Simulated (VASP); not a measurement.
A run of VASP 6.6.1:

The input INCAR:

```
SYSTEM = Mo60S119
ALGO = Normal
EDIFF = 1E-6
ENCUT = 400
GGA = PE
GGA_COMPAT = .FALSE.
ISIF = 2
ISMEAR = -1
LASPH = .TRUE.
LCHARG = .FALSE.
LREAL = Auto
LUSENCCL = .FALSE.
LWAVE = .FALSE.
NBANDS = 872
NELECT = 1552.0
NELM = 120
PREC = Accurate
SIGMA = 0.01
```

KPOINTS

```
k-points
0
G
  1 1 1
  0 0 0
```

The input POSCAR:

```
Mo60S119
1.0
   15.6116446600      0.0000001400      0.0000000000
   -0.0000001500     16.2240970400      0.0000000000
    0.0000000000      0.0000000000     12.0827026900
Mo S
60 119
Direct
    0.0002444214      0.2224011229      0.2481083360
    0.1004256436      0.0558439103      0.2483735881
    0.0000353661      0.1112328278      0.7495464900
    0.1000769008      0.2779117933      0.7499035984
    0.0004442262      0.5552377383      0.2492585057
    0.1011359301      0.3889400218      0.2488581184
[... 171 lines left out ...]
    0.7996852491      0.7771764521      0.1192899473
    0.8999956628      0.9441179901      0.1187598008
```

Potentials or basis: VASP PAW PBE potentials, release 64 (Mo_sv, S).

Run with:

```sh
$ cat potpaw_PBE.64/Mo_sv/POTCAR potpaw_PBE.64/S/POTCAR > POTCAR
$ mpirun -np 1 vasp_gam > vasp.out
```

Hardware: 1 × NVIDIA H100 80GB with 1 thread of AMD EPYC 7R13 Processor (Zen 3) (shared host).

Question: How long does it take, and how much memory?

Answer: It took 6.2 min on 1 × NVIDIA H100 80GB with 1 thread of AMD EPYC 7R13 Processor (Zen 3) (shared host), peak memory 2.4 GiB. Counts: scf iterations 20, k points 1.
